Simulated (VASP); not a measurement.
# In4Sb3As (I-42m) in VASP: further runs

Aim: see how the results for In4Sb3As move with the level of theory and the settings. Levels: r2SCAN, PBE. Tasks: single point.

All numbers are computed with VASP 6.6.1; they aren't measurements. Logs are shortened: lines on timing, memory, paths and dates and some standing lists are left out, and cuts for length are marked.

## Step 1: The cell of the first run

Symmetry: I-42m, No. 121, tetragonal system. Conventional cell: a = 6.511 Å, b = 6.511 Å, c = 13.004 Å, α = 90.00°, β = 90.00°, γ = 90.00°. Within 3.6 Å of As (site symmetry -42m) lie 4 In at 2.70 Å. Within 3.6 Å of In (site symmetry m) lie 1 As at 2.70 Å and 3 Sb at 2.85 to 2.88 Å. Within 3.8 Å of Sb (site symmetry -4) lie 4 In at 2.85 Å. Within 3.8 Å of Sb (site symmetry -42m) lie 4 In at 2.88 Å.

## Step 2: Single point, r2SCAN (34.45 Å³/atom)

POSCAR

```
In4Sb3As
1.0
   -3.2553417279      3.2553417279      6.5021448714
    3.2553417279     -3.2553417279      6.5021448714
    3.2553417279      3.2553417279     -6.5021448714
As In Sb
1 4 3
Direct
    0.0000000000      0.0000000000      0.0000000000
    0.6407753707      0.6407753707      0.5231031642
    0.8823277936      0.3592246293      0.0000000000
    0.1176722064      0.1176722064      0.4768968358
    0.3592246293      0.8823277936      0.0000000000
    0.2500000000      0.7500000000      0.5000000000
    0.5000000000      0.5000000000      0.0000000000
    0.7500000000      0.2500000000      0.5000000000
```

INCAR.step1

```
SYSTEM = In4Sb3As
PREC     = Accurate       ! precision mode
ENCUT    = 520            ! plane-wave cutoff, eV
ISMEAR   = -1             ! smearing method
SIGMA    = 0.02           ! smearing width, eV
LREAL    = .FALSE.        ! projectors in reciprocal space
LASPH    = .TRUE.         ! aspherical terms in the spheres
NELM     = 80             ! most SCF steps
NBANDS   = 46             ! bands
GGA      = PE             ! functional
ALGO     = Normal         ! electronic algorithm
EDIFF    = 1E-4           ! SCF threshold, eV
LWAVE    = .TRUE.         ! write WAVECAR
LCHARG   = .FALSE.        ! write CHGCAR
```

INCAR.step2

```
SYSTEM = In4Sb3As
PREC     = Accurate       ! precision mode
ENCUT    = 520            ! plane-wave cutoff, eV
EDIFF    = 1E-6           ! SCF threshold, eV
ISMEAR   = -1             ! smearing method
SIGMA    = 0.02           ! smearing width, eV
LREAL    = .FALSE.        ! projectors in reciprocal space
LASPH    = .TRUE.         ! aspherical terms in the spheres
NELM     = 80             ! most SCF steps
ALGO     = Normal         ! electronic algorithm
ISIF     = 2              ! what is computed and relaxed
LWAVE    = .FALSE.        ! write WAVECAR
LCHARG   = .TRUE.         ! write CHGCAR
METAGGA  = R2SCAN         ! meta-GGA
LMIXTAU  = .TRUE.       
LELF     = .TRUE.         ! ELF
LVHAR    = .TRUE.       
NBANDS   = 46             ! bands
ISTART   = 1
```

KPOINTS

```
regular mesh
0
G
  6 6 6
  0 0 0
```

Potentials or basis: VASP PAW PBE potentials, release 64 (As, In_d, Sb).

Command:

```console
$ cat potpaw_PBE.64/As/POTCAR potpaw_PBE.64/In_d/POTCAR potpaw_PBE.64/Sb/POTCAR > POTCAR
$ cp INCAR.step1 INCAR
$ mpirun -np 1 vasp_std > vasp.out
$ cp INCAR.step2 INCAR
$ mpirun -np 1 vasp_std > vasp.out
```

OUTCAR:

```text
SYSTEM = In4Sb3As
   PREC = Accurate
   ENCUT = 520
   EDIFF = 1E-6
   ISMEAR = -1
   LREAL = .FALSE.
   LASPH = .TRUE.
   NELM = 80
   ISIF = 2
   METAGGA = R2SCAN
   ISTART = 1

 ion  position               nearest neighbor table
   1  0.000  0.000  0.000-   2 2.70   3 2.70   5 2.70   4 2.70
   2  0.641  0.641  0.523-   1 2.70   6 2.85   8 2.85   7 2.88
   3  0.882  0.359  0.000-   1 2.70   6 2.85   8 2.85   7 2.88
   4  0.118  0.118  0.477-   1 2.70   6 2.85   8 2.85   7 2.88
   5  0.359  0.882  0.000-   1 2.70   8 2.85   6 2.85   7 2.88
   6  0.250  0.750  0.500-   4 2.85   5 2.85   3 2.85   2 2.85
   7  0.500  0.500  0.000-   2 2.88   4 2.88   5 2.88   3 2.88
   8  0.750  0.250  0.500-   4 2.85   3 2.85   5 2.85   2 2.85

  LATTYP: Found a body centered tetragonal cell.
 ALAT       =     6.5106834558
 C/A-ratio  =     1.9973770544

  Lattice vectors:

 A1 = (  -3.2553417279,   3.2553417279,   6.5021448714)
 A2 = (   3.2553417279,  -3.2553417279,   6.5021448714)
 A3 = (   3.2553417279,   3.2553417279,  -6.5021448714)

Analysis of symmetry for initial positions (statically):
=====================================================================
 Subroutine PRICEL returns:
 Original cell was already a primitive cell.

 Routine SETGRP: Setting up the symmetry group for a
 body centered tetragonal supercell.

 Subroutine GETGRP returns: Found  8 space group operations
 (whereof  8 operations were pure point group operations)
 out of a pool of 16 trial point group operations.

The static configuration has the point symmetry D_2d.

Analysis of symmetry for dynamics (positions and initial velocities):
=====================================================================
 Subroutine PRICEL returns:
 Original cell was already a primitive cell.

 Routine SETGRP: Setting up the symmetry group for a
 body centered tetragonal supercell.

 Subroutine GETGRP returns: Found  8 space group operations
 (whereof  8 operations were pure point group operations)
 out of a pool of 16 trial point group operations.

The dynamic configuration has the point symmetry D_2d.

 Subroutine INISYM returns: Found  8 space group operations
 (whereof  8 operations are pure point group operations),
 and found     1 'primitive' translations

----------------------------------------------------------------------------------------

                                     Primitive cell

  volume of cell :     275.6194

  direct lattice vectors                    reciprocal lattice vectors
    -3.255341728  3.255341728  6.502144871     0.000000000  0.153593706  0.076897702
     3.255341728 -3.255341728  6.502144871     0.153593706  0.000000000  0.076897702
     3.255341728  3.255341728 -6.502144871     0.153593706  0.153593706  0.000000000

  length of vectors
     7.966955972  7.966955972  7.966955972     0.171768109  0.171768109  0.217214302

  position of ions in fractional coordinates (direct lattice)
     0.000000000  0.000000000  0.000000000
     0.640775371  0.640775371  0.523103164
     0.882327794  0.359224629  0.000000000
     0.117672206  0.117672206  0.476896836
     0.359224629  0.882327794  0.000000000
     0.250000000  0.750000000  0.500000000
     0.500000000  0.500000000  0.000000000
     0.750000000  0.250000000  0.500000000

  ion indices of the primitive-cell ions
   primitive index   ion index
                 1           1
                 2           2
                 3           3
                 4           4
                 5           5
                 6           6
                 7           7
                 8           8

----------------------------------------------------------------------------------------

 KPOINTS: regular mesh

Automatic generation of k-mesh.
 Grid dimensions read from file:
 generate k-points for:    6    6    6

 Generating k-lattice:

  Cartesian coordinates                     Fractional coordinates (reciprocal lattice)
     0.000000000  0.025598951  0.012816284     0.166666667  0.000000000 -0.000000000
     0.025598951  0.000000000  0.012816284     0.000000000  0.166666667 -0.000000000
     0.025598951  0.025598951  0.000000000     0.000000000  0.000000000  0.166666667

  Length of vectors
     0.028628018  0.028628018  0.036202384

  Shift w.r.t. Gamma in fractional coordinates (k-lattice)
     0.000000000  0.000000000  0.000000000

 Subroutine IBZKPT returns following result:
 ===========================================

 Found     30 irreducible k-points:

 Following reciprocal coordinates:
            Coordinates               Weight
  0.000000  0.000000  0.000000      1.000000
  0.166667  0.000000 -0.000000      8.000000
  0.333333 -0.000000  0.000000      8.000000
  0.500000  0.000000 -0.000000      4.000000
  0.166667  0.166667 -0.000000      8.000000
  0.333333  0.166667 -0.000000     16.000000
[... 16 lines left out ...]
 -0.333333 -0.333333  0.166667      8.000000
 -0.166667 -0.333333  0.166667      8.000000
 [... further k-points ...]
   k-points           NKPTS =     30   k-points in BZ     NKDIM =     30   number of bands    NBANDS=     46
   number of dos      NEDOS =    301   number of ions     NIONS =      8
   total plane-waves  NPLWV = 216000
   dimension x,y,z NGX =    60 NGY =   60 NGZ =   60
   dimension x,y,z NGXF=   120 NGYF=  120 NGZF=  120
   ions per type =               1   4   3
   NGX,Y,Z   is equivalent  to a cutoff of  12.52, 12.52, 12.52 a.u.
   NGXF,Y,Z  is equivalent  to a cutoff of  25.04, 25.04, 25.04 a.u.
 SYSTEM =  In4Sb3As
   PREC   = accura    normal or accurate (medium, high low for compatibility)
   ISTART =      1    job   : 0-new  1-cont  2-samecut
   ICHARG =      0    charge: 1-file 2-atom 10-const
   ISPIN  =      1    spin polarized calculation?
   LNONCOLLINEAR =      F non collinear calculations
   LSORBIT =      F    spin-orbit coupling
   LASPH  =      T    aspherical Exc in radial PAW
   ENCUT  =  520.0 eV  38.22 Ry    6.18 a.u.  14.81 14.81 14.81*2*pi/ulx,y,z
   NELM   =     80;   NELMIN=  2; NELMDL=  0     # of ELM steps
   EDIFF  = 0.1E-05   stopping-criterion for ELM
   LREAL  =      F    real-space projection
   EDIFFG = 0.1E-04   stopping-criterion for IOM
   NSW    =      0    number of steps for IOM
   IBRION =     -1    ionic relax: 0-MD 1-quasi-New 2-CG
   NFREE  =      0    steps in history (QN), initial steepest desc. (CG)
   ISIF   =      2    stress and relaxation
   ISYM   =      2    0-nonsym 1-usesym 2-fastsym
   POTIM  = 0.5000    time-step for ionic-motion
   TEBEG  =    0.0;   TEEND  =   0.0 temperature during run
   PSTRESS=    0.0 pullay stress
   NELECT =      72.0000    total number of electrons
   NUPDOWN=      -1.0000    fix difference up-down
   EMIN   =  10.00;   EMAX   =-10.00  energy-range for DOS
   EFERMI =   0.00;   METHOD = LEGACY
   ISMEAR =    -1;   SIGMA  =   0.02  broadening in eV -4-tet -1-fermi 0-gaus
   EFERMI_NEDOS =   21; number of points for ismear=-14 and -15
   IALGO  =     38    algorithm
   IMIX   =      4    mixing-type and parameters
     AMIX     =   0.40;   BMIX     =  1.00
     AMIX_MAG =   1.60;   BMIX_MAG =  1.00
  volume/ion in A,a.u.               =      34.45       232.50
  Fermi-wavevector in a.u.,A,eV,Ry     =   1.046524  1.977643 14.901262  1.095212
  Thomas-Fermi vector in A             =   2.181365
   LORBIT       =      0    0 simple, 1 ext, 2 COOP (PROOUT), +10 PAW based schemes
   METAGGA = R2SCAN    functional components
   LHFCALC =     F    Hartree Fock is set to
   AEXX    =    0.0000 exact exchange contribution
   IVDW    =     0    specifies the selected vdW correction
   LEPSILON=     F    determine dielectric tensor
   LRPA    =     F    only Hartree local field effects (RPA)
 non-spin polarized calculation
  energy-cutoff  :      520.00
  volume of cell :      275.62
 maximum number of plane-waves:      7488
   NGX = 29   NGY = 29   NGZ = 29

 number of electron      72.0000009 magnetization

 Free energy of the ion-electron system (eV)
  ---------------------------------------------------
  ext. energy  EPLUGINS =         0.00000000
  ---------------------------------------------------
  free energy    TOTEN  =      -184.24739636 eV

  energy without entropy =     -184.24702317  energy(sigma->0) =     -184.24720977

 E-fermi :   4.1733     XC(G=0):  -9.0639

 val. band max:        4.1616430525   @ k =   0.0000   0.0000   0.0000
 cond. band min:       4.7548865233   @ k =   0.5000   0.5000  -0.0000
 fundamental gap:      0.5932434708
 Fermi energy:         4.1732675981

 k-point     1 :       0.0000    0.0000    0.0000
  band No.  band energies     occupation
      1     -10.8888      2.00000
      2     -10.8368      2.00000
      3     -10.8324      2.00000
      4     -10.7727      2.00000
      5     -10.7727      2.00000
      6     -10.7720      2.00000
[... 38 lines left out ...]
     45       8.3897      0.00000
     46       8.5451      0.00000

 k-point     2 :       0.1667    0.0000   -0.0000
  band No.  band energies     occupation
      1     -10.8865      2.00000
      2     -10.8332      2.00000
      3     -10.8311      2.00000
      4     -10.7785      2.00000
      5     -10.7696      2.00000
      6     -10.7691      2.00000
[... 38 lines left out ...]
     45       8.0903      0.00000
     46       8.6476      0.00000

 k-point     3 :       0.3333   -0.0000    0.0000
  band No.  band energies     occupation
      1     -10.8816      2.00000
      2     -10.8266      2.00000
      3     -10.8242      2.00000
      4     -10.7925      2.00000
      5     -10.7631      2.00000
      6     -10.7609      2.00000
[... 1018 lines left out ...]
     45       8.6750      0.00000
     46       8.9687      0.00000

 k-point    24 :      -0.1667   -0.3333    0.1667
  band No.  band energies     occupation
      1     -10.8865      2.00000
      2     -10.8379      2.00000
      3     -10.8292      2.00000
      4     -10.7856      2.00000
      5     -10.7671      2.00000
      6     -10.7647      2.00000
[... 38 lines left out ...]
     45       8.1412      0.00000
     46       8.6222      0.00000

 [... further k-points ...]

------------------------ aborting loop because EDIFF is reached ----------------------------------------

  FORCE on cell =-STRESS in cart. coord.  units (eV):
  Direction    XX          YY          ZZ          XY          YZ          ZX
  --------------------------------------------------------------------------------------
  -------------------------------------------------------------------------------------
  Total       -2.0483011     -2.0483011     -2.0453795      0.0000000     -0.0000000      0.0000000
  in kB      -11.9067865    -11.9067865    -11.8898032      0.0000000     -0.0000000      0.0000000
  external PRESSURE =     -11.9011254 kB  Pullay stress =       0.0000000 kB

 VOLUME and BASIS-vectors are now :
 -----------------------------------------------------------------------------
  energy-cutoff  :      520.00
  volume of cell :      275.62
      direct lattice vectors                 reciprocal lattice vectors
    -3.255341728  3.255341728  6.502144871     0.000000000  0.153593706  0.076897702
     3.255341728 -3.255341728  6.502144871     0.153593706  0.000000000  0.076897702
     3.255341728  3.255341728 -6.502144871     0.153593706  0.153593706  0.000000000

 POSITION                                       TOTAL-FORCE (eV/Angst)
 -----------------------------------------------------------------------------------
      0.00000      0.00000      0.00000        -0.000000     -0.000000      0.000000
      1.70288      1.70288      4.93154        -0.003945     -0.003945     -0.009881
     -1.70288      1.70288      8.07275         0.003945     -0.003945      0.009881
      1.55246      1.55246     -1.57061         0.003945      0.003945     -0.009881
      1.70288     -1.70288      8.07275        -0.003945      0.003945      0.009881
      3.25534     -0.00000      3.25107        -0.000000     -0.000000      0.000000
      0.00000      0.00000      6.50214        -0.000000     -0.000000      0.000000
     -0.00000      3.25534      3.25107        -0.000000     -0.000000      0.000000
 -----------------------------------------------------------------------------------
    total drift:                                0.000261      0.000261      0.000270

  FREE ENERGIE OF THE ION-ELECTRON SYSTEM (eV)
  ---------------------------------------------------
  free  energy   TOTEN  =      -184.2473963578 eV

  energy  without entropy=     -184.2470231729  energy(sigma->0) =     -184.24720977
```

Wall time 55 min (1 thread of Intel Xeon 8259CL, shared host); peak memory 0.75 GiB.

Results:

```yaml
Free_energy: -184.2474 eV
Pressure: -1.2 GPa
Largest_force: 0.011 eV/Å
```

Forces on the atoms (eV/Å):
```
As   0.000  0.000  0.000
In  -0.004 -0.004 -0.010
In   0.004 -0.004  0.010
In   0.004  0.004 -0.010
In  -0.004  0.004  0.010
Sb   0.000  0.000  0.000
Sb   0.000  0.000  0.000
Sb   0.000  0.000  0.000
```

Levels at points of the mesh, in eV from the Fermi level:
```csv
k point,band 33,band 34,band 35,band 36,band 37,band 38,band 39,band 40
"(0.00, 0.00, 0.00)",-2.16,-0.21,-0.02,-0.02,-0.01,1.69,1.73,3.42
"(0.50, 0.00, 0.00)",-1.78,-1.73,-1.19,-0.90,2.42,2.47,2.72,2.93
"(0.50, 0.50, 0.00)",-0.96,-0.85,-0.83,-0.77,0.58,0.97,2.14,2.50
"(0.50, 0.50, 0.50)",-1.48,-1.48,-1.19,-1.19,1.65,1.70,1.72,1.72
```

Caveat: the PAW data sets were made with another functional, which shifts forces and pressure a little; spin-orbit coupling is left out, which moves the levels of the heavy elements.

(Continued in part 2 of 2.)
